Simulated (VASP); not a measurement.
Set up this calculation in VASP 6.6.1, as the native input.

```
Task                               : single point
Functional                         : HSE06
Potentials or basis                : VASP PAW PBE potentials, release 64 (Zr_sv, Se, Te)
Cutoff                             : 400 eV
k mesh                             : 6 × 6 × 1
Occupations                        : fermi-dirac, width 0.02 eV
Spin                               : no spin polarisation
Dipole correction                  : yes
Grid for exact exchange (PRECFOCK) : Normal
Further INCAR settings             : ALGO = Normal; EDIFF = 1e-06; NBANDS = 19
Share of exact exchange            : 0.25
Screening parameter                : 0.2079 1/Å
```

ZrTeSe, a slab with vacuum:

```
Zr Se Te
1.0
     3.92204    0.00000    0.00000
    -1.96102    3.26072    0.00000
     0.00000    0.00000   31.08631
Zr Se Te
1 1 1
Cartesian
  0.0000 -0.0066 9.1314
  0.0000 2.2028 10.6226
  1.9610 1.0644 7.2459
```

This cell differs from its parent crystal: uniaxial y strain -4.0%.

These files were run (other wordings do the same):

POSCAR

```
ZrTeSe
1.0
    3.9220400166      0.0000000000      0.0000000000
   -1.9610200083      3.2607228375      0.0000000000
    0.0000000000      0.0000000000     31.0863133048
Zr Se Te
1 1 1
Direct
   -0.0010044161     -0.0020088322      0.2937436141
    0.3377832119      0.6755664238      0.3417145838
    0.6632212042      0.3264424084      0.2330912416
```

INCAR.step1

```
PREC = Accurate ; ENCUT = 400
EDIFF = 1E-5 ; ISMEAR = -1
SIGMA = 0.02 ; LREAL = False
LASPH = True ; NELM = 120
ALGO = Normal ; ISIF = 2
LWAVE = True ; LDIPOL = True
IDIPOL = 3 ; DIPOL = 0.5 0.5 0.290
NBANDS = 19 ; GGA = PE
GGA_COMPAT = False ; NELMDL = -8
```

INCAR.step2

```
PREC = Accurate ; ENCUT = 400
EDIFF = 1E-6 ; ISMEAR = -1
SIGMA = 0.02 ; LREAL = False
LASPH = True ; NELM = 120
ALGO = Normal ; ISIF = 2
LWAVE = False ; LCHARG = True
LDIPOL = True ; IDIPOL = 3
DIPOL = 0.5 0.5 0.290 ; GGA = PE
LHFCALC = True ; HFSCREEN = 0.2079
PRECFOCK = Normal ; LELF = True
LVHAR = True ; LVACPOTAV = True
NBANDS = 19 ; ISTART = 1
GGA_COMPAT = False
```

KPOINTS

```
Automatic mesh
0
Gamma
  6 6 1
```

Potentials or basis: VASP PAW PBE potentials, release 64 (Zr_sv, Se, Te).

Run with:

```bash
$ cat potpaw_PBE.64/Zr_sv/POTCAR potpaw_PBE.64/Se/POTCAR potpaw_PBE.64/Te/POTCAR > POTCAR
$ cp INCAR.step1 INCAR
$ mpirun -np 1 vasp_std > vasp.out
$ cp INCAR.step2 INCAR
$ mpirun -np 1 vasp_std > vasp.out
```

It gave:

The largest force is 0.145 eV/Å and the band gap on the k mesh is zero (bands 12 and 13 overlap by 0.08 eV).

Caveat: the cell differs from its parent crystal (uniaxial y strain -4.0%); the PAW data sets were made with another functional, which shifts forces and pressure a little; spin-orbit coupling is left out, which moves the levels of the heavy elements.

Wall time 63 min on 1 thread of Intel(R) Xeon(R) 6975P-C (Granite Rapids) (shared host), peak memory 0.63 GiB.
